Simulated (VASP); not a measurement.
A run of VASP 6.6.1 is set up as follows.

Contents of INCAR:

```
ALGO = Normal
EDIFF = 1E-6
ENCUT = 520
GGA = CA
GGA_COMPAT = F
ISIF = 2
ISMEAR = -1
LASPH = T
LCHARG = F
LREAL = F
LWAVE = F
NBANDS = 97
NELM = 120
PREC = Accurate
SIGMA = 0.01
```

KPOINTS

```
Automatic mesh
0
Gamma
  1 1 1
  0.25 0.25 0.25
```

The input POSCAR:

```
CaHf4Si3O16
1.0
    6.6465279248      0.0000000000      0.0000000000
    0.0000000000      6.6465279248      0.0000000000
    0.0000000000      0.0000000000      6.0147349639
Hf Si Ca O
4 3 1 16
Direct
    0.0059318291      0.0146413235     -0.0094581783
    0.4758604724      0.4800484817      0.4909562582
    0.0347829474      0.5187614885      0.2357747456
    0.4930226386     -0.0014699683      0.7100058453
   -0.0300061171      0.5323370433      0.7608437124
    0.4985736359     -0.0282490314      0.2234376557
   -0.0008463150      0.0161776160      0.4829601928
    0.6021640321      0.3807106674      0.0264587445
   -0.0084446284      0.8312057338      0.3068069020
    0.4356405336      0.2891518539      0.7519832804
    0.1313122441      0.5241313162      0.5667555768
    0.6879025482      0.0178034520      0.0521741286
    0.3234314298     -0.0394096643      0.0343738082
    0.7264123008      0.5873883898      0.6886441855
    0.0355410870      0.1907412725      0.2950784623
    0.5746047599      0.6843661037      0.8378281606
    0.3312579051      0.4979966450      0.1980463333
    0.8106730120      0.0331417353      0.6569139682
    0.0089482443      0.7035212446      0.9420846675
    0.4847271569      0.1674006986      0.3828354834
   -0.0359347177      0.3362031302      0.9234224934
    0.4935119740      0.8040619237      0.4225175019
    0.1731522602     -0.0082920600      0.6712151072
    0.7474949227      0.4753476983      0.3276124625
```

Potentials or basis: VASP PAW LDA potentials, release 64 (Hf_pv, Si, Ca_sv, O).

Run with:

```bash
$ cat potpaw_LDA.64/Hf_pv/POTCAR potpaw_LDA.64/Si/POTCAR potpaw_LDA.64/Ca_sv/POTCAR potpaw_LDA.64/O/POTCAR > POTCAR
$ mpirun -np 1 vasp_std > vasp.out
```

Estimate the pressure.

-2.5 GPa.

Estimate the band gap on the k mesh.

3.18 eV.

Estimate the largest force.

0.545 eV/Å.

Forces in eV/Å, atoms in the order of the input:
```
Hf   0.115 -0.248  0.061
Hf   0.140 -0.130 -0.048
Hf   0.053  0.042  0.128
Hf  -0.181  0.251 -0.091
Si  -0.017  0.066  0.059
Si  -0.023  0.054 -0.029
Si   0.044 -0.063  0.014
Ca  -0.098  0.087  0.033
O    0.085 -0.012 -0.242
O    0.301 -0.217 -0.399
O   -0.004 -0.046 -0.337
O    0.089  0.019 -0.152
O   -0.085  0.121 -0.178
O   -0.363 -0.064 -0.043
O   -0.108 -0.029 -0.239
O    0.181  0.028 -0.361
O   -0.134 -0.063  0.472
O   -0.075 -0.115  0.171
O   -0.119  0.136  0.234
O    0.022  0.033  0.240
O   -0.007  0.001  0.217
O    0.021  0.027  0.255
O    0.080  0.092  0.193
O    0.081  0.028  0.042
```

Caveat: spin-orbit coupling is left out, which moves the levels of the heavy elements.

The LDA single point behind this (24 atoms in its input) took 3 min on one MPI rank of Intel Xeon (Emerald Rapids). The host was shared with other jobs, which can slow a run.
